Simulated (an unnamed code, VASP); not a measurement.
**P4C in VASP and in the unnamed code**

```xyz
5
Lattice="-2.6149 2.6149 2.6149 2.6149 -2.6149 2.6149 2.6149 2.6149 -2.6149" Properties=species:S:1:pos:R:3 pbc="T T T"
P     1.5310   -1.5310    1.5310
P     1.0840    1.0840    1.0840
P     1.5310    1.5310   -1.5310
P    -1.5310    1.5310    1.5310
C     0.0000    0.0000    0.0000
```

Change from the starting cell: species swapped into the GeF4 type (I-43m, No. 217).

Alike in both runs: functional PBE; k mesh 10 × 10 × 10; occupations gaussian, width 0.1 eV; no spin polarisation.

The unnamed code relaxed the structure, and its values are those at the end. VASP's run is a single point on that final structure, the one shown.

|  | VASP | unnamed code |
| --- | --- | --- |
| version | VASP 6.6.1 | unnamed code |
| potentials or method | VASP PAW PBE potentials, release 64 (P, C) | scalar-relativistic, plane waves, PAW |
| plane-wave cutoff (eV) | 520 | 420 |
| valence electrons in the cell | 24 | 24 |

```csv
,VASP,unnamed code,unnamed code less VASP
gap on the k mesh at the Fermi level (eV),none,none,-
pressure (GPa),-0.3,0.0,+0.26
rms of the force components (eV/Å),0.017,0.001,-0.0167
```

A gap of «none» marks a metal or a gap that the smearing closes.

Run times:

- unnamed code: 27 s of wall time on 1 thread of an Intel Xeon at 2.7 GHz, started by `dft run input.yaml --threads 1 --pin off --max-ram 2560MiB --backend cpu --events-out ev --progress --plain --runs-dir out`.

Each run was timed once on a host shared with other jobs, which can slow it. The unnamed code's time covers its whole relaxation, of 4 steps. The unnamed code was a development build.
